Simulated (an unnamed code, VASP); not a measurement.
## HfSiO4: VASP beside the unnamed code

```xyz
6
Lattice="4.8943 0.0000 0.0000 0.0000 4.8943 0.0000 0.0000 0.0000 2.6292" Properties=species:S:1:pos:R:3 pbc="T T T"
Hf    2.4471    2.4471    0.0000
Si    0.0000    0.0000    1.3146
O     1.4605    0.0000    0.0000
O     3.4338    0.0000    0.0000
O     0.0000    1.4605    0.0000
O     0.0000    3.4338    0.0000
```

Alike in both runs: functional PBE; k mesh 8 × 8 × 14; occupations gaussian, width 0.1 eV; no spin polarisation.

The unnamed code relaxed the structure, and its values are those at the end. VASP's run is a single point on that final structure, the one shown.

|  | VASP | unnamed code |
| --- | --- | --- |
| version | VASP 6.6.1 | unnamed code |
| potentials or method | VASP PAW PBE potentials, release 64 (Hf_pv, Si, O) | scalar-relativistic, plane waves, PAW |
| plane-wave cutoff (eV) | 520 | 420 |
| valence electrons in the cell | 38 | 54 |

|  | VASP | unnamed code | unnamed code less VASP |
| --- | --- | --- | --- |
| gap on the k mesh at the Fermi level (eV) | none | none | - |
| pressure (GPa) | -0.3 | 0.0 | +0.34 |
| rms of the force components (eV/Å) | 0.031 | 0.000 | -0.0307 |

A gap of «none» marks a metal or a gap that the smearing closes. VASP's potentials hold 38 valence electrons a cell and the unnamed code's 54, so a difference there can come from the potentials and not from the codes.

Spin-orbit coupling is off throughout.

Cost of the runs:

- unnamed code: 194 s of wall time on 1 thread of an Intel Xeon Platinum 8259CL (Skylake/Cascade Lake), started by `dft run input.yaml --threads 1 --pin off --max-ram 2560MiB --backend cpu --events-out ev --progress --plain --runs-dir out`.

Each run was timed once on a shared host, so it is rough. The unnamed code's time covers its whole relaxation, of 8 steps. The unnamed code was a development build. These times show the scale of the cost.
